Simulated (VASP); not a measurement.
Here is a VASP 6.6.1 calculation.

INCAR

```
SYSTEM = Co
PREC = Accurate
ENCUT = 600
EDIFF = 1E-6
ISMEAR = -1
SIGMA = 0.1
LREAL = .FALSE.
LASPH = .TRUE.
NELM = 120
ALGO = Normal
ISIF = 2
LWAVE = .FALSE.
LCHARG = .TRUE.
GGA = RP
LELF = .TRUE.
LVHAR = .TRUE.
NBANDS = 16
GGA_COMPAT = .FALSE.
```

File KPOINTS:

```
regular mesh
0
G
  12 12 12
  0 0 0
```

The input POSCAR:

```
Co
1.0
    0.0000000000      2.4182132876      2.4182132876
    2.4182132876      0.0000000000      2.4182132876
    2.4182132876      2.4182132876      0.0000000000
Co
2
Direct
    0.1250000000      0.1250000000      0.1250000000
    0.8750000000      0.8750000000      0.8750000000
```

Potentials or basis: VASP PAW PBE potentials, release 64 (Co).

Run with:

```console
$ cat potpaw_PBE.64/Co/POTCAR > POTCAR
$ mpirun -np 1 vasp_std > vasp.out
```

**Question.** Estimate the band gap on the k mesh.

**Answer.** Zero (bands 9 and 10 overlap by 0.79 eV).

**Question.** Predict the pressure.

**Answer.** 10.5 GPa.

Caveat: the cell stands under pressure; the PAW data sets were made with another functional, which shifts forces and pressure a little; the run has no spin polarisation. Spin polarisation is off, so any magnetic state and its effect on volume and gap are missing.

Cost: the RPBE single point behind this (2 atoms in its input) took 1.8 min of wall time on one MPI rank of Intel Xeon 8481C. The host was shared with other jobs, which can slow a run.
